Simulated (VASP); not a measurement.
A run of VASP 6.6.1:

File INCAR:

```
SYSTEM = Ir
ALGO = Normal
EDIFF = 1E-6
ENCUT = 500
GGA = PE
GGA_COMPAT = .False.
ISIF = 2
ISMEAR = 0
LASPH = .True.
LCHARG = .True.
LELF = .True.
LREAL = .False.
LVHAR = .True.
LWAVE = .False.
NBANDS = 10
NELM = 120
PREC = Accurate
SIGMA = 0.05
```

The input KPOINTS:

```
k-points
0
Gamma
  10 10 10
  0 0 0
```

POSCAR

```
Ir
1.0
   -1.5555326949      1.5555326949      1.5555326949
    1.5555326949     -1.5555326949      1.5555326949
    1.5555326949      1.5555326949     -1.5555326949
Ir
1
Direct
    0.0000000000      0.0000000000      0.0000000000
```

Potentials or basis: VASP PAW PBE potentials, release 64 (Ir).

Run with:

```bash
$ cat potpaw_PBE.64/Ir/POTCAR > POTCAR
$ mpirun -np 1 vasp_std > vasp.out
```

Hardware: 1 thread of Intel Xeon 8481C, on a shared host.

Problem. Estimate the wall time of this run.

Solution. Run time: 3.7 s on 1 thread of Intel Xeon 8481C (shared host), peak memory 0.13 GiB. Counts: scf iterations 11, k points 47.
